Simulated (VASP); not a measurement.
Write the native input for VASP 6.6.1 that does the following.

```
Task                            : G0W0 quasiparticle levels
Functional                      : r2SCAN
Potentials or basis             : VASP PAW PBE potentials, release 64 (B_GW, N_GW)
Cutoff                          : 500 eV
k mesh                          : 6 × 6 × 2
Occupations                     : gaussian, width 0.01 eV
Spin                            : no spin polarisation
Dipole correction               : no
GW scheme                       : G0W0
GW iterations                   : 1
Cutoff of the response function : 60
Frequency points                : 48
Empty bands                     : 31
Further INCAR settings          : ALGO = EVGW0; EDIFF = 1e-08; NBANDS = 39
```

BN:

```
B N
1.0
     2.54395    0.00000    0.00000
    -1.27198    2.20313    0.00000
     0.00000    0.00000    4.20782
B N
2 2
Direct
  0.33333 0.66667 0.00020
  0.66667 0.33333 0.50020
  0.33333 0.66667 0.37480
  0.66667 0.33333 0.87480
```

These files were run (other wordings do the same):

POSCAR

```
BN
1.0
    2.5439500013      0.0000000000      0.0000000000
   -1.2719750007      2.2031253271      0.0000000000
    0.0000000000      0.0000000000      4.2078153363
B N
2 2
Direct
    0.3333333333      0.6666666667      0.0002034648
    0.6666666667      0.3333333333      0.5002034648
    0.3333333333      0.6666666667      0.3747965352
    0.6666666667      0.3333333333      0.8747965352
```

INCAR.step1

```
PREC = Accurate ; ENCUT = 500
EDIFF = 1E-8 ; ISMEAR = 0
SIGMA = 0.01 ; LREAL = F
LASPH = T ; NELM = 60
ALGO = Normal ; LWAVE = T
LCHARG = F ; METAGGA = R2SCAN
LMIXTAU = T
```

INCAR.step2

```
PREC = Accurate ; ENCUT = 500
EDIFF = 1E-8 ; ISMEAR = 0
SIGMA = 0.01 ; LREAL = F
LASPH = T ; NELM = 1
ALGO = Exact ; LWAVE = T
LCHARG = F ; METAGGA = R2SCAN
LMIXTAU = T ; NBANDS = 39
LOPTICS = T ; ISTART = 1
```

INCAR.step3

```
PREC = Accurate ; ENCUT = 500
EDIFF = 1E-8 ; ISMEAR = 0
SIGMA = 0.01 ; LREAL = F
LASPH = T ; ALGO = EVGW0
LWAVE = F ; LCHARG = F
METAGGA = R2SCAN ; LMIXTAU = T
NELMGW = 1 ; NBANDS = 39
ENCUTGW = 60 ; NOMEGA = 48
PRECFOCK = Fast ; ISTART = 1
NBANDSGW = 16
```

KPOINTS

```
Automatic mesh
0
Gamma
  6 6 2
```

Potentials or basis: VASP PAW PBE potentials, release 64 (B_GW, N_GW).

Run with:

```console
$ cat potpaw_PBE.64/B_GW/POTCAR potpaw_PBE.64/N_GW/POTCAR > POTCAR
$ cp INCAR.step1 INCAR
$ mpirun -np 1 vasp_std > vasp.out
$ cp INCAR.step2 INCAR
$ mpirun -np 1 vasp_std > vasp.out
$ cp INCAR.step3 INCAR
$ mpirun -np 1 vasp_std > vasp.out
```

It gave:

| Item | Value |
| --- | --- |
| Band gap on the k mesh, mean-field level | 5.73 eV, indirect (least direct gap 9.00 eV) |
| Quasiparticle gap | 6.52 eV |
| Least direct quasiparticle gap | 10.25 eV |

Caveat: the k points lie up to 0.75 Å⁻¹ apart; bands, screening cutoff and mesh are small and nothing is extrapolated, so the quasiparticle values aren't converged.

Run time: 77 s on 1 thread of AMD EPYC 9R45 96-Core Processor (Zen 5), with other jobs on the host, peak memory 0.22 GiB.
